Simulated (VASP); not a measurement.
# ZrSi2 (Cmcm) in VASP: notebook

The runs below take ZrSi2 through single point, relaxation of cell and atoms, with PBEsol.

Program: VASP 6.6.1. These are calculated values, not measurements. Logs are shortened: lines on timing, memory, paths and dates and some standing lists are left out, and cuts for length are marked.

## 1. The cell of the first run

It takes space group Cmcm (No. 63, orthorhombic). The conventional cell has a = 3.674 Å, b = 14.566 Å, c = 3.657 Å, α = 90.00°, β = 90.00°, γ = 90.00°. Within 3.7 Å of Zr (site symmetry m2m) lie 10 Si at 2.70 to 2.95 Å and 6 Zr at 3.56 to 3.67 Å. Within 3.2 Å of Si (site symmetry m2m) lie 2 Si at 2.41 Å and 6 Zr at 2.70 to 2.95 Å. Within 3.4 Å of Si (site symmetry m2m) lie 8 Si at 2.59 to 3.40 Å and 4 Zr at 2.80 Å.

## 2. Single point, PBEsol

Input file INCAR:

```
PREC = Accurate
ENCUT = 520
EDIFF = 1E-6
ISMEAR = 0
SIGMA = 0.15
LREAL = False
LASPH = True
NELM = 100
ALGO = Normal
ISIF = 2
LWAVE = False
LCHARG = False
GGA = PS
NBANDS = 29
```

Input file KPOINTS:

```
regular mesh
0
Gamma
  14 14 14
```

Input file POSCAR:

```
ZrSi2
1.0
    1.8371292758     -7.2829450158      0.0000000000
    1.8371292758      7.2829450158      0.0000000000
    0.0000000000      0.0000000000      3.6567655760
Zr Si
2 4
Direct
    0.8952826021      0.1047173979      0.7500000000
    0.1047173979      0.8952826021      0.2500000000
    0.5539585034      0.4460414966      0.7500000000
    0.4460414966      0.5539585034      0.2500000000
    0.2502317899      0.7497682101      0.7500000000
    0.7497682101      0.2502317899      0.2500000000
```

Potentials or basis: VASP PAW PBE potentials, release 64 (Zr_sv, Si).

On the command line:

```sh
> cat potpaw_PBE.64/Zr_sv/POTCAR potpaw_PBE.64/Si/POTCAR > POTCAR
> mpirun -np 1 vasp_std > vasp.out
```

OUTCAR:

```text
PREC = Accurate
   ENCUT = 520
   EDIFF = 1E-6
   ISMEAR = 0
   LREAL = False
   LASPH = True
   NELM = 100
   ISIF = 2
   GGA = PS

 ion  position               nearest neighbor table
   1  0.895  0.105  0.750-   4 2.70   4 2.70   4 2.70   4 2.70   6 2.80   6 2.80   5 2.80   5 2.80
                             3 2.95   3 2.95   2 3.56   2 3.56
   2  0.105  0.895  0.250-   3 2.70   3 2.70   3 2.70   3 2.70   5 2.80   5 2.80   6 2.80   6 2.80
                             4 2.95   4 2.95   1 3.56   1 3.56
   3  0.554  0.446  0.750-   4 2.41   4 2.41   2 2.70   2 2.70   2 2.70   2 2.70   1 2.95   1 2.95

   4  0.446  0.554  0.250-   3 2.41   3 2.41   1 2.70   1 2.70   1 2.70   1 2.70   2 2.95   2 2.95

   5  0.250  0.750  0.750-   6 2.59   6 2.59   6 2.59   6 2.59   2 2.80   2 2.80   1 2.80   1 2.80

   6  0.750  0.250  0.250-   5 2.59   5 2.59   5 2.59   5 2.59   1 2.80   1 2.80   2 2.80   2 2.80

  LATTYP: Found a base centered orthorhombic cell.
 ALAT       =     3.6742585516
 B/A-ratio  =     3.9643073091
 C/A-ratio  =     0.9952390461

  Lattice vectors:

 A1 = (   1.8371292758,  -7.2829450158,   0.0000000000)
 A2 = (   1.8371292758,   7.2829450158,   0.0000000000)
 A3 = (   0.0000000000,   0.0000000000,   3.6567655760)

Analysis of symmetry for initial positions (statically):
=====================================================================
 Subroutine PRICEL returns:
 Original cell was already a primitive cell.

 Routine SETGRP: Setting up the symmetry group for a
 base centered orthorhombic supercell.

 Subroutine GETGRP returns: Found  8 space group operations
 (whereof  4 operations were pure point group operations)
 out of a pool of  8 trial point group operations.

The static configuration has the point symmetry C_2h.
 The point group associated with its full space group is D_2h.

Analysis of symmetry for dynamics (positions and initial velocities):
=====================================================================
 Subroutine PRICEL returns:
 Original cell was already a primitive cell.

 Routine SETGRP: Setting up the symmetry group for a
 base centered orthorhombic supercell.

 Subroutine GETGRP returns: Found  8 space group operations
 (whereof  4 operations were pure point group operations)
 out of a pool of  8 trial point group operations.

The dynamic configuration has the point symmetry C_2h.
 The point group associated with its full space group is D_2h.

 Subroutine INISYM returns: Found  8 space group operations
 (whereof  4 operations are pure point group operations),
 and found     1 'primitive' translations

----------------------------------------------------------------------------------------

                                     Primitive cell

  volume of cell :      97.8529

  direct lattice vectors                    reciprocal lattice vectors
     1.837129276 -7.282945016  0.000000000     0.272163754 -0.068653546  0.000000000
     1.837129276  7.282945016  0.000000000     0.272163754  0.068653546  0.000000000
     0.000000000  0.000000000  3.656765576     0.000000000  0.000000000  0.273465711

  length of vectors
     7.511080620  7.511080620  3.656765576     0.280689184  0.280689184  0.273465711

  position of ions in fractional coordinates (direct lattice)
     0.895282602  0.104717398  0.750000000
     0.104717398  0.895282602  0.250000000
     0.553958503  0.446041497  0.750000000
     0.446041497  0.553958503  0.250000000
     0.250231790  0.749768210  0.750000000
     0.749768210  0.250231790  0.250000000

  ion indices of the primitive-cell ions
   primitive index   ion index
                 1           1
                 2           2
                 3           3
                 4           4
                 5           5
                 6           6

----------------------------------------------------------------------------------------

 KPOINTS: regular mesh

Automatic generation of k-mesh.
 Grid dimensions read from file:
 generate k-points for:   14   14   14

 Generating k-lattice:

  Cartesian coordinates                     Fractional coordinates (reciprocal lattice)
     0.019440268 -0.004903825  0.000000000     0.071428571  0.000000000  0.000000000
     0.019440268  0.004903825  0.000000000     0.000000000  0.071428571  0.000000000
     0.000000000  0.000000000  0.019533265     0.000000000  0.000000000  0.071428571

  Length of vectors
     0.020049227  0.020049227  0.019533265

  Shift w.r.t. Gamma in fractional coordinates (k-lattice)
     0.000000000  0.000000000  0.000000000

 Subroutine IBZKPT returns following result:
 ===========================================

 Found    456 irreducible k-points:

 Following reciprocal coordinates:
            Coordinates               Weight
  0.000000  0.000000  0.000000      1.000000
  0.071429  0.000000  0.000000      4.000000
  0.142857 -0.000000  0.000000      4.000000
  0.214286  0.000000  0.000000      4.000000
  0.285714 -0.000000  0.000000      4.000000
  0.357143 -0.000000  0.000000      4.000000
[... 16 lines left out ...]
  0.214286  0.142857  0.000000      4.000000
  0.285714  0.142857  0.000000      4.000000
 [... further k-points ...]
   k-points           NKPTS =    456   k-points in BZ     NKDIM =    456   number of bands    NBANDS=     29
   number of dos      NEDOS =    301   number of ions     NIONS =      6
   total plane-waves  NPLWV =  87808
   dimension x,y,z NGX =    56 NGY =   56 NGZ =   28
   dimension x,y,z NGXF=   112 NGYF=  112 NGZF=   56
   ions per type =               2   4
   NGX,Y,Z   is equivalent  to a cutoff of  12.39, 12.39, 12.73 a.u.
   NGXF,Y,Z  is equivalent  to a cutoff of  24.79, 24.79, 25.46 a.u.
 SYSTEM =  unknown system
   PREC   = accura    normal or accurate (medium, high low for compatibility)
   ISTART =      0    job   : 0-new  1-cont  2-samecut
   ICHARG =      2    charge: 1-file 2-atom 10-const
   ISPIN  =      1    spin polarized calculation?
   LNONCOLLINEAR =      F non collinear calculations
   LSORBIT =      F    spin-orbit coupling
   LASPH  =      T    aspherical Exc in radial PAW
   ENCUT  =  520.0 eV  38.22 Ry    6.18 a.u.  13.97 13.97  6.80*2*pi/ulx,y,z
   NELM   =    100;   NELMIN=  2; NELMDL= -5     # of ELM steps
   EDIFF  = 0.1E-05   stopping-criterion for ELM
   LREAL  =      F    real-space projection
   EDIFFG = 0.1E-04   stopping-criterion for IOM
   NSW    =      0    number of steps for IOM
   IBRION =     -1    ionic relax: 0-MD 1-quasi-New 2-CG
   NFREE  =      0    steps in history (QN), initial steepest desc. (CG)
   ISIF   =      2    stress and relaxation
   ISYM   =      2    0-nonsym 1-usesym 2-fastsym
   POTIM  = 0.5000    time-step for ionic-motion
   TEBEG  =    0.0;   TEEND  =   0.0 temperature during run
   PSTRESS=    0.0 pullay stress
   NELECT =      40.0000    total number of electrons
   NUPDOWN=      -1.0000    fix difference up-down
   EMIN   =  10.00;   EMAX   =-10.00  energy-range for DOS
   EFERMI =   0.00;   METHOD = LEGACY
   ISMEAR =     0;   SIGMA  =   0.15  broadening in eV -4-tet -1-fermi 0-gaus
   EFERMI_NEDOS =   21; number of points for ismear=-14 and -15
   IALGO  =     38    algorithm
   IMIX   =      4    mixing-type and parameters
     AMIX     =   0.40;   BMIX     =  1.00
     AMIX_MAG =   1.60;   BMIX_MAG =  1.00
  volume/ion in A,a.u.               =      16.31       110.06
  Fermi-wavevector in a.u.,A,eV,Ry     =   1.214983  2.295985 20.084699  1.476184
  Thomas-Fermi vector in A             =   2.350385
   LORBIT       =      0    0 simple, 1 ext, 2 COOP (PROOUT), +10 PAW based schemes
   GGA     = PS    functional components
   LHFCALC =     F    Hartree Fock is set to
   AEXX    =    0.0000 exact exchange contribution
   IVDW    =     0    specifies the selected vdW correction
   LEPSILON=     F    determine dielectric tensor
   LRPA    =     F    only Hartree local field effects (RPA)
 non-spin polarized calculation
 Gauss-broadening in eV      SIGMA  =   0.15
  energy-cutoff  :      520.00
  volume of cell :       97.85
 maximum number of plane-waves:      2666
   NGX = 27   NGY = 27   NGZ = 13

 number of electron      39.9999998 magnetization

 Free energy of the ion-electron system (eV)
  ---------------------------------------------------
  ext. energy  EPLUGINS =         0.00000000
  ---------------------------------------------------
  free energy    TOTEN  =       -45.71539581 eV

  energy without entropy =      -45.70143881  energy(sigma->0) =      -45.70841731

 E-fermi :  10.2598     XC(G=0): -11.4737

 val. band max:       10.2581888107   @ k =  -0.0714   0.0714   0.0000
 cond. band min:      10.2717810804   @ k =   0.0000   0.0000   0.0000
 fundamental gap:      0.0135922697
 Fermi energy:        10.2598477753

 k-point     1 :       0.0000    0.0000    0.0000
  band No.  band energies     occupation
      1     -38.3034      2.00000
      2     -38.2880      2.00000
      3     -16.6057      2.00000
      4     -16.4448      2.00000
      5     -16.4180      2.00000
      6     -16.4118      2.00000
[... 21 lines left out ...]
     28      13.1408      0.00000
     29      14.3142      0.00000

 k-point     2 :       0.0714    0.0000    0.0000
  band No.  band energies     occupation
      1     -38.3029      2.00000
      2     -38.2875      2.00000
      3     -16.6036      2.00000
      4     -16.4555      2.00000
      5     -16.4276      2.00000
      6     -16.4112      2.00000
[... 21 lines left out ...]
     28      13.6534      0.00000
     29      13.8533      0.00000

 k-point     3 :       0.1429   -0.0000    0.0000
  band No.  band energies     occupation
      1     -38.3014      2.00000
      2     -38.2861      2.00000
      3     -16.5976      2.00000
      4     -16.4854      2.00000
      5     -16.4543      2.00000
      6     -16.4094      2.00000
[... 638 lines left out ...]
      5     -16.5708      2.00000
      6     -16.3995      2.00000
[... 21 lines left out ...]
     28      13.9059      0.00000
     29      14.2727      0.00000

 k-point    24 :       0.2857    0.1429    0.0000
  band No.  band energies     occupation
      1     -38.2930      2.00000
      2     -38.2784      2.00000
      3     -16.6468      2.00000
      4     -16.5982      2.00000
      5     -16.5643      2.00000
      6     -16.3986      2.00000
[... 21 lines left out ...]
     28      13.7233      0.00000
     29      14.3946      0.00000

 [... further k-points ...]

------------------------ aborting loop because EDIFF is reached ----------------------------------------

  FORCE on cell =-STRESS in cart. coord.  units (eV):
  Direction    XX          YY          ZZ          XY          YZ          ZX
  --------------------------------------------------------------------------------------
  -------------------------------------------------------------------------------------
  Total        0.1043562      0.1005290      0.1243663      0.0000000      0.0000000      0.0000000
  in kB        1.7086567      1.6459942      2.0362895      0.0000000      0.0000000      0.0000000
  external PRESSURE =       1.7969801 kB  Pullay stress =       0.0000000 kB

 VOLUME and BASIS-vectors are now :
 -----------------------------------------------------------------------------
  energy-cutoff  :      520.00
  volume of cell :       97.85
      direct lattice vectors                 reciprocal lattice vectors
     1.837129276 -7.282945016  0.000000000     0.272163754 -0.068653546  0.000000000
     1.837129276  7.282945016  0.000000000     0.272163754  0.068653546  0.000000000
     0.000000000  0.000000000  3.656765576     0.000000000  0.000000000  0.273465711

 POSITION                                       TOTAL-FORCE (eV/Angst)
 -----------------------------------------------------------------------------------
      1.83713     -5.75764      2.74257         0.000000      0.003347      0.000000
      1.83713      5.75764      0.91419         0.000000     -0.003347     -0.000000
      1.83713     -0.78595      2.74257         0.000000     -0.009529     -0.000000
      1.83713      0.78595      0.91419         0.000000      0.009529     -0.000000
      1.83713      3.63810      2.74257         0.000000      0.006338     -0.000000
      1.83713     -3.63810      0.91419         0.000000     -0.006338     -0.000000
 -----------------------------------------------------------------------------------
    total drift:                                0.000000      0.000000      0.000000

  FREE ENERGIE OF THE ION-ELECTRON SYSTEM (eV)
  ---------------------------------------------------
  free  energy   TOTEN  =       -45.7153958139 eV

  energy  without entropy=      -45.7014388089  energy(sigma->0) =      -45.70841731
```

Run time: 18 min. Hardware: 1 thread of AMD EPYC 9R45 (Zen 5), shared host; peak memory 1 GiB.

What came out:

```
Free energy            : -45.7154 eV
Pressure               : 0.2 GPa
Largest force          : 0.010 eV/Å
Band gap on the k mesh : zero (bands 20 and 21 overlap by 1.06 eV)
```

Forces in eV/Å, atoms in the order of the input:
```
Zr   0.000  0.003  0.000
Zr   0.000 -0.003  0.000
Si   0.000 -0.010  0.000
Si   0.000  0.010  0.000
Si   0.000  0.006  0.000
Si   0.000 -0.006  0.000
```

Caveat: the PAW data sets were made with another functional, which shifts forces and pressure a little.

## 3. Single point, PBEsol

This run uses another cell than the first one, of 15.85 Å³/atom.

Edit INCAR of step 2 so:

```diff
@@ -4,6 +4,6 @@
 ISMEAR = 0
-SIGMA = 0.15
+SIGMA = 0.1
 LREAL = False
 LASPH = True
-NELM = 100
+NELM = 80
 ALGO = Normal
```

Input file KPOINTS:

```
regular mesh
0
Gamma
  10 10 10
```

Input file POSCAR:

```
ZrSi2
1.0
    1.8227902236     -7.1841596169      0.0000000000
    1.8227902236      7.1841596169      0.0000000000
    0.0000000000      0.0000000000      3.6311735459
Zr Si
2 4
Direct
    0.8957158607      0.1042841393      0.7500000000
    0.1042841393      0.8957158607      0.2500000000
    0.5546676755      0.4453323245      0.7500000000
    0.4453323245      0.5546676755      0.2500000000
    0.2502123188      0.7497876812      0.7500000000
    0.7497876812      0.2502123188      0.2500000000
```

Potentials or basis: VASP PAW PBE potentials, release 64 (Zr_sv, Si).

On the command line:

```sh
> cat potpaw_PBE.64/Zr_sv/POTCAR potpaw_PBE.64/Si/POTCAR > POTCAR
> mpirun -np 1 vasp_std > vasp.out
```

OUTCAR:

```text
PREC = Accurate
   ENCUT = 520
   EDIFF = 1E-6
   ISMEAR = 0
   LREAL = False
   LASPH = True
   NELM = 80
   ISIF = 2
   GGA = PS

 ion  position               nearest neighbor table
   1  0.896  0.104  0.750-   4 2.67   4 2.67   4 2.67   4 2.67   6 2.77   6 2.77   5 2.77   5 2.77
                             3 2.92   3 2.92   2 3.50   2 3.50
   2  0.104  0.896  0.250-   3 2.67   3 2.67   3 2.67   3 2.67   5 2.77   5 2.77   6 2.77   6 2.77
                             4 2.92   4 2.92   1 3.50   1 3.50
   3  0.555  0.445  0.750-   4 2.40   4 2.40   2 2.67   2 2.67   2 2.67   2 2.67   1 2.92   1 2.92

[... 984 lines left out ...]
  Total        2.5102343      2.4764717      2.5049241      0.0000000     -0.0000000      0.0000000
  in kB       42.2897563     41.7209591     42.2002952      0.0000000     -0.0000000      0.0000000
  external PRESSURE =      42.0703369 kB  Pullay stress =       0.0000000 kB

 VOLUME and BASIS-vectors are now :
 -----------------------------------------------------------------------------
  energy-cutoff  :      520.00
  volume of cell :       95.10
      direct lattice vectors                 reciprocal lattice vectors
     1.822790224 -7.184159617  0.000000000     0.274304741 -0.069597563  0.000000000
     1.822790224  7.184159617  0.000000000     0.274304741  0.069597563  0.000000000
     0.000000000  0.000000000  3.631173546     0.000000000  0.000000000  0.275393062

 POSITION                                       TOTAL-FORCE (eV/Angst)
 -----------------------------------------------------------------------------------
      1.82279     -5.68577      2.72338         0.000000      0.000051      0.000000
      1.82279      5.68577      0.90779         0.000000     -0.000051      0.000000
      1.82279     -0.78548      2.72338         0.000000      0.003785     -0.000000
      1.82279      0.78548      0.90779         0.000000     -0.003785      0.000000
      1.82279      3.58903      2.72338         0.000000     -0.000164      0.000000
      1.82279     -3.58903      0.90779         0.000000      0.000164     -0.000000
 -----------------------------------------------------------------------------------
    total drift:                                0.000000      0.000000      0.000000

  FREE ENERGIE OF THE ION-ELECTRON SYSTEM (eV)
  ---------------------------------------------------
  free  energy   TOTEN  =       -45.6743134090 eV

  energy  without entropy=      -45.6681689656  energy(sigma->0) =      -45.67124119
```

OSZICAR:

```text
N       E                     dE             d eps       ncg     rms          rms(c)
DAV:   1     0.261834970927E+03    0.26183E+03   -0.19521E+04 10788   0.130E+03
DAV:   2    -0.250325901923E+02   -0.28687E+03   -0.27902E+03 12484   0.330E+02
DAV:   3    -0.462017334290E+02   -0.21169E+02   -0.20900E+02 19235   0.679E+01
DAV:   4    -0.471127615387E+02   -0.91103E+00   -0.90817E+00 14443   0.137E+01
DAV:   5    -0.471524433591E+02   -0.39682E-01   -0.39674E-01 16698   0.229E+00    0.277E+01
DAV:   6    -0.457702705722E+02    0.13822E+01   -0.42814E+00 13394   0.103E+01    0.119E+01
DAV:   7    -0.456885160509E+02    0.81755E-01   -0.64403E-01 16932   0.364E+00    0.299E+00
DAV:   8    -0.456745555942E+02    0.13960E-01   -0.61102E-02 13493   0.133E+00    0.667E-01
DAV:   9    -0.456743342815E+02    0.22131E-03   -0.51674E-03 14964   0.452E-01    0.235E-01
DAV:  10    -0.456743061965E+02    0.28085E-04   -0.52828E-04 14174   0.139E-01    0.865E-02
DAV:  11    -0.456743182216E+02   -0.12025E-04   -0.14508E-04 13363   0.834E-02    0.213E-02
DAV:  12    -0.456743140444E+02    0.41771E-05   -0.79392E-06 13199   0.220E-02    0.786E-03
DAV:  13    -0.456743134090E+02    0.63542E-06   -0.10249E-06  8040   0.701E-03
   1 F= -.45674313E+02 E0= -.45671241E+02  d E =-.614444E-02
```

stdout:

```text
POSCAR found type information on POSCAR ZrSi
 POSCAR found :  2 types and       6 ions
 scaLAPACK will be used
 -----------------------------------------------------------------------------
|                                                                             |
|                                                                             |
|     You enforced a specific xc type in the INCAR file but a different       |
|     I HOPE YOU KNOW WHAT YOU ARE DOING!                                     |
|                                                                             |
 -----------------------------------------------------------------------------

 LDA part: xc-table for (Slater+PW92), standard interpolation
 POSCAR, INCAR and KPOINTS ok, starting setup
 FFT: planning ... GRIDC
 FFT: planning ... GRID_SOFT
 FFT: planning ... GRID
 WAVECAR not read
 entering main loop
```

Wall time 11 min (1 thread of Intel Xeon Platinum 8488C (Sapphire Rapids), shared host); peak memory 0.57 GiB.

What came out:

| Property | Result |
| --- | --- |
| Free energy | -45.6743 eV |
| Pressure | 4.2 GPa |
| Largest force | 0.004 eV/Å |
| Band gap on the k mesh | zero (bands 20 and 21 overlap by 1.01 eV) |

Forces in eV/Å, atoms in the order of the input:
```
Zr   0.000  0.000  0.000
Zr   0.000  0.000  0.000
Si   0.000  0.004  0.000
Si   0.000 -0.004  0.000
Si   0.000  0.000  0.000
Si   0.000  0.000  0.000
```

Caveat: the cell stands under pressure; the PAW data sets were made with another functional, which shifts forces and pressure a little.

(Continued in part 2 of 2.)

The gap in the log of VASP goes by the Fermi energy; the results here count the filled bands.